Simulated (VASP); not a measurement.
Input of a VASP 6.6.1 run:

POSCAR

```
PdSeO
1.0
    3.2777280896      0.0000000000      0.0000000000
   -1.6388640448      2.8385957923      0.0000000000
    0.0000000000      0.0000000000     29.3526821848
Pd O Se
1 1 1
Direct
    0.0000000000      0.0000000000      0.3119803488
    0.3333333333      0.6666666667      0.3456208903
    0.6666666667      0.3333333333      0.2622465565
```

Contents of INCAR.step1:

```
SYSTEM = PdSeO
PREC     = Accurate       ! precision mode
ENCUT    = 520            ! plane-wave cutoff, eV
ISMEAR   = 0              ! smearing method
SIGMA    = 0.01           ! smearing width, eV
LREAL    = .False.        ! projectors in reciprocal space
LASPH    = .True.         ! aspherical terms in the spheres
NELM     = 100            ! most SCF steps
LDIPOL   = .True.       
IDIPOL   = 3            
DIPOL    = 0.5 0.5 0.307
NBANDS   = 18             ! bands
GGA      = PE             ! functional
ALGO     = Normal         ! electronic algorithm
EDIFF    = 1E-4           ! SCF threshold, eV
LWAVE    = .True.         ! write WAVECAR
LCHARG   = .False.        ! write CHGCAR
```

File INCAR.step2:

```
SYSTEM = PdSeO
PREC     = Accurate       ! precision mode
ENCUT    = 520            ! plane-wave cutoff, eV
EDIFF    = 1E-7           ! SCF threshold, eV
ISMEAR   = 0              ! smearing method
SIGMA    = 0.01           ! smearing width, eV
LREAL    = .False.        ! projectors in reciprocal space
LASPH    = .True.         ! aspherical terms in the spheres
NELM     = 100            ! most SCF steps
ALGO     = Normal         ! electronic algorithm
ISIF     = 2              ! what is computed and relaxed
LWAVE    = .False.        ! write WAVECAR
LCHARG   = .False.        ! write CHGCAR
LDIPOL   = .True.       
IDIPOL   = 3            
DIPOL    = 0.5 0.5 0.307
METAGGA  = R2SCAN         ! meta-GGA
LMIXTAU  = .True.       
NBANDS   = 18             ! bands
ISTART   = 1
```

The input KPOINTS:

```
regular mesh
0
Gamma
  12 12 1
  0 0 0
```

Potentials or basis: VASP PAW PBE potentials, release 64 (Pd, O, Se).

Run with:

```sh
$ cat potpaw_PBE.64/Pd/POTCAR potpaw_PBE.64/O/POTCAR potpaw_PBE.64/Se/POTCAR > POTCAR
$ cp INCAR.step1 INCAR
$ mpirun -np 1 vasp_std > vasp.out
$ cp INCAR.step2 INCAR
$ mpirun -np 1 vasp_std > vasp.out
```

**Question.** Predict the band gap on the k mesh.

**Answer.** 0.43 eV (least direct gap 1.16 eV).

**Question.** What does it give for the largest force?

**Answer.** 0.041 eV/Å.

Forces in eV/Å, atoms in the order of the input:
```
Pd   0.000  0.000  0.013
O    0.000  0.000  0.028
Se   0.000  0.000 -0.041
```

Caveat: the cell differs from its parent crystal (strain -3.0%); semilocal functionals underestimate gaps, and a narrow one can read as zero; the PAW data sets were made with another functional, which shifts forces and pressure a little.

Timing: the r2SCAN single point behind this (3 atoms in its input) took 4.4 min of wall time on one MPI rank of Intel Xeon 6975P-C (Granite Rapids). The host was shared with other jobs.
